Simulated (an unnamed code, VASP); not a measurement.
GaN in VASP and in the unnamed code

Contents of INCAR:

```
SYSTEM = GaN
PREC     = Accurate       ! precision mode
ENCUT    = 520            ! plane-wave cutoff, eV
EDIFF    = 1E-6           ! SCF threshold, eV
ISMEAR   = 0              ! smearing method
SIGMA    = 0.1            ! smearing width, eV
LREAL    = .False.        ! projectors in reciprocal space
LASPH    = .True.         ! aspherical terms in the spheres
NELM     = 100            ! most SCF steps
ALGO     = Normal         ! electronic algorithm
ISIF     = 2              ! what is computed and relaxed
LWAVE    = .False.        ! write WAVECAR
LCHARG   = .False.        ! write CHGCAR
GGA      = PE             ! functional
NBANDS   = 16             ! bands
```

Contents of KPOINTS:

```
Automatic mesh
0
Gamma
  6 6 6
  0 0 0
```

The input POSCAR:

```
GaN
1.0
    0.0000000000      2.2535006075      2.2535006075
    2.2535006075      0.0000000000      2.2535006075
    2.2535006075      2.2535006075      0.0000000000
Ga N
1 1
Direct
    0.0443754041     -0.0443754041      0.0443754041
    0.7500000000      0.7500000000      0.7500000000
```

Input for the unnamed code:

```yaml
crystal:
  lattice:
    - [0.0, 2.2535006075, 2.2535006075]
    - [2.2535006075, 0.0, 2.2535006075]
    - [2.2535006075, 2.2535006075, 0.0]
  atoms:
    - { symbol: Ga, position: [0.0443754041, -0.0443754041, 0.0443754041] }
    - { symbol: "N", position: [0.75, 0.75, 0.75] }
basis:
  ecutwfc: 420
kpoints:
  mp_grid: { grid: [6, 6, 6] }
hamiltonian:
  xc: pbe
scf:
  occupations: { method: gaussian, width: 0.1 }
  max_iter: 65
output:
  forces: true
  stress: true
  eigenvalues: true
```

Alike in both runs: task single point; functional PBE; k mesh 6 × 6 × 6; occupations gaussian, width 0.1 eV; no spin polarisation.

```csv
,VASP,unnamed code
version,VASP 6.6.1,unnamed code
potentials or method,"VASP PAW PBE potentials, release 64 (Ga_d, N), cutoff 520 eV","scalar-relativistic, plane waves, PAW"
valence electrons in the cell,18,18
```

|  | VASP | unnamed code | unnamed code less VASP |
| --- | --- | --- | --- |
| gap on the k mesh at the Fermi level (eV) | 1.47 | 1.47 | -0.004 |
| least direct gap on the mesh (eV) | 1.47 | 1.47 | -0.004 |
| pressure (GPa) | 8.8 | 8.9 | +0.09 |
| traceless stress, the component that is largest in VASP (GPa) | -12.13 | -12.45 | -0.318 |
| rms of the force components (eV/Å) | 1.342 | 1.363 | +0.0208 |

Atom by atom the forces differ by 0.021 eV/Å (rms over components). With one functional, cell and mesh, what is left measures potentials, basis and numerics.

Cost of the runs:

|  | VASP | unnamed code |
| --- | --- | --- |
| wall time | not given | 4.2 s |
| run on | 1 core | 1 thread |
| processor | AMD EPYC 7R43 (Zen 3) | not recorded |
| launch command | `mpirun -np 1 vasp_std > vasp.out` | `dft run input.yaml --threads 1 --pin off --max-ram 1331MiB --backend cpu --events-out ev --progress --plain --runs-dir out` |

Each run was timed once on a host shared with other jobs, which can slow it. A time includes anything else that the run computed. The unnamed code was a development build.
